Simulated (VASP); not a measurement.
# Tl in VASP: single point with PBE

Aim: the single point of Tl with PBE.

Everything below comes from runs of VASP 6.6.1. Logs are shortened: lines on timing, memory, paths and dates and some standing lists are left out, and cuts for length are marked.

## (1) The cell of the first run

The cell holds a sublattice, 1 atom: a = 8.087 Å, b = 8.087 Å, c = 8.087 Å, α = 60.00°, β = 60.00°, γ = 60.00°.

## (2) Single point, PBE

The input, INCAR:

```
SYSTEM = Tl
  ALGO = Normal
  EDIFF = 1E-6
  ENCUT = 400
  GGA = PE
  GGA_COMPAT = .False.
  ISIF = 2
  ISMEAR = 0
  LASPH = .True.
  LCHARG = .False.
  LREAL = .False.
  LWAVE = .False.
  NBANDS = 12
  NELM = 120
  PREC = Accurate
  SIGMA = 0.1
```

The input, KPOINTS:

```
k-points
0
Gamma
  4 4 4
  0 0 0
```

The input, POSCAR:

```
Tl
1.0
    0.0000000000      5.7183450000      5.7183450000
    5.7183450000      0.0000000000      5.7183450000
    5.7183450000      5.7183450000      0.0000000000
Tl
1
Direct
    0.5000000000      0.5000000000      0.5000000000
```

Potentials or basis: VASP PAW PBE potentials, release 64 (Tl_d).

The run is started by

```
> cat potpaw_PBE.64/Tl_d/POTCAR > POTCAR
> mpirun -np 1 vasp_std > vasp.out
```

OUTCAR:

```text
SYSTEM = Tl
   EDIFF = 1E-6
   ENCUT = 400
   GGA = PE
   ISIF = 2
   ISMEAR = 0
   LASPH = .True.
   LREAL = .False.
   NELM = 120
   PREC = Accurate

 ion  position               nearest neighbor table
   1  0.500  0.500  0.500-

  LATTYP: Found a face centered cubic cell.
 ALAT       =    11.4366900000

  Lattice vectors:

 A1 = (   0.0000000000,   5.7183450000,   5.7183450000)
 A2 = (   5.7183450000,   0.0000000000,   5.7183450000)
 A3 = (   5.7183450000,   5.7183450000,   0.0000000000)

Analysis of symmetry for initial positions (statically):
=====================================================================
 Subroutine PRICEL returns:
 Original cell was already a primitive cell.

 Routine SETGRP: Setting up the symmetry group for a
 face centered cubic supercell.

 Subroutine GETGRP returns: Found 48 space group operations
 (whereof 48 operations were pure point group operations)
 out of a pool of 48 trial point group operations.

The static configuration has the point symmetry O_h .

Analysis of symmetry for dynamics (positions and initial velocities):
=====================================================================
 Subroutine PRICEL returns:
 Original cell was already a primitive cell.

 Routine SETGRP: Setting up the symmetry group for a
 face centered cubic supercell.

 Subroutine GETGRP returns: Found 48 space group operations
 (whereof 48 operations were pure point group operations)
 out of a pool of 48 trial point group operations.

The dynamic configuration has the point symmetry O_h .

 Subroutine INISYM returns: Found 48 space group operations
 (whereof 48 operations are pure point group operations),
 and found     1 'primitive' translations

----------------------------------------------------------------------------------------

                                     Primitive cell

  volume of cell :     373.9737

  direct lattice vectors                    reciprocal lattice vectors
     0.000000000  5.718345000  5.718345000    -0.087437886  0.087437886  0.087437886
     5.718345000  0.000000000  5.718345000     0.087437886 -0.087437886  0.087437886
     5.718345000  5.718345000  0.000000000     0.087437886  0.087437886 -0.087437886

  length of vectors
     8.086961053  8.086961053  8.086961053     0.151446862  0.151446862  0.151446862

  position of ions in fractional coordinates (direct lattice)
     0.500000000  0.500000000  0.500000000

  ion indices of the primitive-cell ions
   primitive index   ion index
                 1           1

----------------------------------------------------------------------------------------

 KPOINTS: k-points

Automatic generation of k-mesh.
 Grid dimensions read from file:
 generate k-points for:    4    4    4

 Generating k-lattice:

  Cartesian coordinates                     Fractional coordinates (reciprocal lattice)
    -0.021859472  0.021859472  0.021859472     0.250000000  0.000000000  0.000000000
     0.021859472 -0.021859472  0.021859472     0.000000000  0.250000000  0.000000000
     0.021859472  0.021859472 -0.021859472     0.000000000  0.000000000  0.250000000

  Length of vectors
     0.037861715  0.037861715  0.037861715

  Shift w.r.t. Gamma in fractional coordinates (k-lattice)
     0.000000000  0.000000000  0.000000000

 Subroutine IBZKPT returns following result:
 ===========================================

 Found      8 irreducible k-points:

 Following reciprocal coordinates:
            Coordinates               Weight
  0.000000  0.000000  0.000000      1.000000
  0.250000  0.000000  0.000000      8.000000
  0.500000  0.000000  0.000000      4.000000
  0.250000  0.250000  0.000000      6.000000
  0.500000  0.250000  0.000000     24.000000
 -0.250000  0.250000  0.000000     12.000000
  0.500000  0.500000  0.000000      3.000000
 -0.250000  0.500000  0.250000      6.000000
   k-points           NKPTS =      8   k-points in BZ     NKDIM =      8   number of bands    NBANDS=     12
   number of dos      NEDOS =    301   number of ions     NIONS =      1
   total plane-waves  NPLWV = 157464
   dimension x,y,z NGX =    54 NGY =   54 NGZ =   54
   dimension x,y,z NGXF=   108 NGYF=  108 NGZF=  108
   ions per type =               1
   NGX,Y,Z   is equivalent  to a cutoff of  11.10, 11.10, 11.10 a.u.
   NGXF,Y,Z  is equivalent  to a cutoff of  22.20, 22.20, 22.20 a.u.
 SYSTEM =  Tl
   PREC   = accura    normal or accurate (medium, high low for compatibility)
   ISTART =      0    job   : 0-new  1-cont  2-samecut
   ICHARG =      2    charge: 1-file 2-atom 10-const
   ISPIN  =      1    spin polarized calculation?
   LNONCOLLINEAR =      F non collinear calculations
   LSORBIT =      F    spin-orbit coupling
   LASPH  =      T    aspherical Exc in radial PAW
   ENCUT  =  400.0 eV  29.40 Ry    5.42 a.u.  13.19 13.19 13.19*2*pi/ulx,y,z
   NELM   =    120;   NELMIN=  2; NELMDL= -5     # of ELM steps
   EDIFF  = 0.1E-05   stopping-criterion for ELM
   LREAL  =      F    real-space projection
   EDIFFG = 0.1E-04   stopping-criterion for IOM
   NSW    =      0    number of steps for IOM
   IBRION =     -1    ionic relax: 0-MD 1-quasi-New 2-CG
   NFREE  =      0    steps in history (QN), initial steepest desc. (CG)
   ISIF   =      2    stress and relaxation
   ISYM   =      2    0-nonsym 1-usesym 2-fastsym
   POTIM  = 0.5000    time-step for ionic-motion
   TEBEG  =    0.0;   TEEND  =   0.0 temperature during run
   PSTRESS=    0.0 pullay stress
   NELECT =      13.0000    total number of electrons
   NUPDOWN=      -1.0000    fix difference up-down
   EMIN   =  10.00;   EMAX   =-10.00  energy-range for DOS
   EFERMI =   0.00;   METHOD = LEGACY
   ISMEAR =     0;   SIGMA  =   0.10  broadening in eV -4-tet -1-fermi 0-gaus
   EFERMI_NEDOS =   21; number of points for ismear=-14 and -15
   IALGO  =     38    algorithm
   IMIX   =      4    mixing-type and parameters
     AMIX     =   0.40;   BMIX     =  1.00
     AMIX_MAG =   1.60;   BMIX_MAG =  1.00
  volume/ion in A,a.u.               =     373.97      2523.70
  Fermi-wavevector in a.u.,A,eV,Ry     =   0.534288  1.009658  3.883972  0.285464
  Thomas-Fermi vector in A             =   1.558625
   LORBIT       =      0    0 simple, 1 ext, 2 COOP (PROOUT), +10 PAW based schemes
   GGA     = PE    functional components
   LHFCALC =     F    Hartree Fock is set to
   AEXX    =    0.0000 exact exchange contribution
   IVDW    =     0    specifies the selected vdW correction
   LEPSILON=     F    determine dielectric tensor
   LRPA    =     F    only Hartree local field effects (RPA)
 non-spin polarized calculation
 Gauss-broadening in eV      SIGMA  =   0.10
  energy-cutoff  :      400.00
  volume of cell :      373.97
 maximum number of plane-waves:      6855
 NGX is ok and might be reduce to    54
   NGX = 27   NGY = 27   NGZ = 27

 number of electron      12.9999991 magnetization

 Free energy of the ion-electron system (eV)
  ---------------------------------------------------
  ext. energy  EPLUGINS =         0.00000000
  ---------------------------------------------------
  free energy    TOTEN  =        -0.20554342 eV

  energy without entropy =       -0.14783852  energy(sigma->0) =       -0.17669097

 E-fermi :  -1.7046     XC(G=0):  -2.5418

 val. band max:       -1.7224648903   @ k =   0.5000   0.2500   0.0000
 cond. band min:      -1.6974388633   @ k =  -0.2500   0.2500   0.0000
 fundamental gap:      0.0250260270
 Fermi energy:        -1.7045744762

 k-point     1 :       0.0000    0.0000    0.0000
  band No.  band energies     occupation
      1     -14.7869      2.00000
      2     -14.7869      2.00000
      3     -14.7868      2.00000
      4     -14.7868      2.00000
      5     -14.7868      2.00000
      6      -8.8087      2.00000
      7      -1.4278      0.00009
      8      -1.4278      0.00009
      9      -1.4278      0.00009
     10      -0.4015      0.00000
     11       2.1618      0.00000
     12       2.1618      0.00000

 k-point     2 :       0.2500    0.0000    0.0000
  band No.  band energies     occupation
      1     -14.7869      2.00000
      2     -14.7869      2.00000
      3     -14.7868      2.00000
      4     -14.7868      2.00000
      5     -14.7868      2.00000
      6      -8.8066      2.00000
      7      -1.6388      0.35203
      8      -1.4476      0.00028
      9      -1.4476      0.00028
     10       0.0311      0.00000
     11       1.6016      0.00000
     12       2.1760      0.00000

 k-point     3 :       0.5000    0.0000    0.0000
  band No.  band energies     occupation
      1     -14.7869      2.00000
      2     -14.7869      2.00000
      3     -14.7868      2.00000
      4     -14.7868      2.00000
      5     -14.7868      2.00000
      6      -8.8045      2.00000
      7      -1.7817      1.72468
      8      -1.4667      0.00077
      9      -1.4667      0.00077
     10       0.4524      0.00000
     11       1.3696      0.00000
     12       2.0206      0.00000

 k-point     4 :       0.2500    0.2500    0.0000
  band No.  band energies     occupation
      1     -14.7869      2.00000
      2     -14.7869      2.00000
      3     -14.7868      2.00000
      4     -14.7868      2.00000
      5     -14.7868      2.00000
      6      -8.8059      2.00000
      7      -1.6337      0.31642
      8      -1.4873      0.00212
      9      -1.4873      0.00212
     10       0.1799      0.00000
     11       1.5207      0.00000
     12       1.8175      0.00000

 k-point     5 :       0.5000    0.2500    0.0000
  band No.  band energies     occupation
      1     -14.7869      2.00000
      2     -14.7869      2.00000
      3     -14.7868      2.00000
      4     -14.7868      2.00000
      5     -14.7868      2.00000
      6      -8.8038      2.00000
      7      -1.7225      1.19974
      8      -1.5668      0.05133
      9      -1.5061      0.00500
     10       0.7230      0.00000
     11       1.2898      0.00000
     12       1.5853      0.00000

 k-point     6 :      -0.2500    0.2500    0.0000
  band No.  band energies     occupation
      1     -14.7869      2.00000
      2     -14.7869      2.00000
      3     -14.7868      2.00000
      4     -14.7868      2.00000
      5     -14.7868      2.00000
      6      -8.8045      2.00000
      7      -1.6974      0.91962
      8      -1.5742      0.06528
      9      -1.4676      0.00080
     10       0.5545      0.00000
     11       1.4717      0.00000
     12       1.5075      0.00000

 k-point     7 :       0.5000    0.5000    0.0000
  band No.  band energies     occupation
      1     -14.7869      2.00000
      2     -14.7869      2.00000
      3     -14.7868      2.00000
      4     -14.7868      2.00000
      5     -14.7868      2.00000
      6      -8.8032      2.00000
      7      -1.7493      1.47302
      8      -1.5434      0.02261
      9      -1.5434      0.02261
     10       0.6925      0.00000
     11       1.2453      0.00000
     12       1.6906      0.00000

 k-point     8 :      -0.2500    0.5000    0.2500
  band No.  band energies     occupation
      1     -14.7869      2.00000
      2     -14.7869      2.00000
      3     -14.7868      2.00000
      4     -14.7868      2.00000
      5     -14.7868      2.00000
      6      -8.8032      2.00000
      7      -1.6531      0.46655
      8      -1.6531      0.46654
      9      -1.5572      0.03711
     10       1.1241      0.00000
     11       1.3972      0.00000
     12       1.4800      0.00000

------------------------ aborting loop because EDIFF is reached ----------------------------------------

  FORCE on cell =-STRESS in cart. coord.  units (eV):
  Direction    XX          YY          ZZ          XY          YZ          ZX
  --------------------------------------------------------------------------------------
  -------------------------------------------------------------------------------------
  Total       -0.2968981     -0.2968981     -0.2968981     -0.0000000      0.0000000     -0.0000000
  in kB       -1.2719704     -1.2719704     -1.2719704     -0.0000000      0.0000000     -0.0000000
  external PRESSURE =      -1.2719704 kB  Pullay stress =       0.0000000 kB

 VOLUME and BASIS-vectors are now :
 -----------------------------------------------------------------------------
  energy-cutoff  :      400.00
  volume of cell :      373.97
      direct lattice vectors                 reciprocal lattice vectors
     0.000000000  5.718345000  5.718345000    -0.087437886  0.087437886  0.087437886
     5.718345000  0.000000000  5.718345000     0.087437886 -0.087437886  0.087437886
     5.718345000  5.718345000  0.000000000     0.087437886  0.087437886 -0.087437886

 POSITION                                       TOTAL-FORCE (eV/Angst)
 -----------------------------------------------------------------------------------
      5.71835      5.71835      5.71835         0.000000     -0.000000      0.000000
 -----------------------------------------------------------------------------------
    total drift:                                0.000000      0.000000      0.000000

  FREE ENERGIE OF THE ION-ELECTRON SYSTEM (eV)
  ---------------------------------------------------
  free  energy   TOTEN  =        -0.2055434203 eV

  energy  without entropy=       -0.1478385162  energy(sigma->0) =       -0.17669097
```

Wall time 34 s (1 thread of AMD EPYC 7R43 (Zen 3), shared host); peak memory 0.34 GiB.

What came out:

| Property | Result |
| --- | --- |
| Free energy | -0.2055 eV |
| Pressure | -0.1 GPa |
| Band gap on the k mesh | zero (an odd number of electrons rules out a gap without spin polarisation) |

Levels at points of the mesh, in eV from the Fermi level:
| k point | band 2 | band 3 | band 4 | band 5 | band 6 | band 7 | band 8 | band 9 | band 10 | band 11 |
| --- | --- | --- | --- | --- | --- | --- | --- | --- | --- | --- |
| (0.00, 0.00, 0.00) | -13.08 | -13.08 | -13.08 | -13.08 | -7.10 | 0.28 | 0.28 | 0.28 | 1.30 | 3.87 |
| (0.50, 0.00, 0.00) | -13.08 | -13.08 | -13.08 | -13.08 | -7.10 | -0.08 | 0.24 | 0.24 | 2.16 | 3.07 |
| (0.50, 0.50, 0.00) | -13.08 | -13.08 | -13.08 | -13.08 | -7.10 | -0.04 | 0.16 | 0.16 | 2.40 | 2.95 |

Caveat: spin-orbit coupling is left out, which moves the levels of the heavy elements.
